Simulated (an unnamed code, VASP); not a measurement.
## Two plane-wave programs on AlAs

```
Al As
1.0
     0.00000    2.86417    2.86417
     2.86417    0.00000    2.86417
     2.86417    2.86417    0.00000
Al As
1 1
Cartesian
  0.0000 0.0000 0.0000
  1.4321 1.4321 1.4321
```

Alike in both runs: functional PBE; k mesh 8 × 8 × 8; no spin polarisation.

The unnamed code relaxed the structure, and its values are those at the end. VASP's run is a single point on that final structure, the one shown.

|  | VASP | unnamed code |
| --- | --- | --- |
| version | VASP 6.6.1 | unnamed code |
| potentials or method | VASP PAW PBE potentials, release 64 (Al, As) | scalar-relativistic, plane waves, PAW |
| plane-wave cutoff (eV) | 500 | 420 |
| occupations | gaussian, width 0.01 eV | fixed |
| valence electrons in the cell | 8 | 18 |

|  | VASP | unnamed code | unnamed code less VASP |
| --- | --- | --- | --- |
| gap on the k mesh at the Fermi level (eV) | 1.49 | 1.50 | +0.009 |
| least direct gap on the mesh (eV) | 1.78 | 1.78 | -0.006 |
| pressure (GPa) | 0.2 | 0.0 | -0.16 |

VASP's potentials hold 8 valence electrons a cell and the unnamed code's 18, so a difference there can come from the potentials and not from the codes.

Cost of the runs:

- unnamed code: 5.2 s of wall time on 1 thread of an Arm Neoverse V2, started by `dft run input.yaml --threads 1 --pin off --max-ram 2560MiB --backend cpu --events-out ev --progress --plain --runs-dir out`.

Each run was timed once on a host shared with other jobs, which can slow it. The unnamed code's time covers its whole relaxation, of 3 steps. The unnamed code was a development build. These times show the scale of the cost.
